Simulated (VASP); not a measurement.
Pt, 2 atoms in the cell. It takes space group P6_3/mmc (No. 194, hexagonal). Conventional cell: a = 2.477 Å, b = 2.477 Å, c = 4.012 Å, α = 90.00°, β = 90.00°, γ = 120.00°. Pt (site symmetry -6m2) has 12 Pt at 2.46 to 2.48 Å within 3.3 Å. This isn't the form of Pt at room conditions, which is fcc.

```yaml
Program: VASP 6.6.1
Task: relaxation of cell and atoms
Functional: PBE
Potentials_or_basis: VASP PAW PBE potentials, release 64 (Pt)
Cutoff: 600 eV
k_mesh: 18 × 18 × 10
Occupations: fermi-dirac, width 0.05 eV
Spin: no spin polarisation
Target_pressure: 260 GPa
Dipole_correction: no
Further_INCAR_settings: ALGO = Normal; EDIFF = 1e-06; IBRION = 2; EDIFFG = -0.005; NSW = 60; ISIF = 3
```

Potentials or basis: VASP PAW PBE potentials, release 64 (Pt).

Run with:

```sh
$ cat potpaw_PBE.64/Pt/POTCAR > POTCAR
$ mpirun -np 1 vasp_std > vasp.out
```

Hardware: 1 thread of Intel(R) Xeon(R) Platinum 8488C (Sapphire Rapids), with other jobs on the host.

**Question.** Estimate the wall time of this run.

**Answer.** It took 3 min on 1 thread of Intel(R) Xeon(R) Platinum 8488C (Sapphire Rapids) (shared host), peak memory 0.22 GiB. Counts: scf iterations 56, k points 222, ion steps 8.
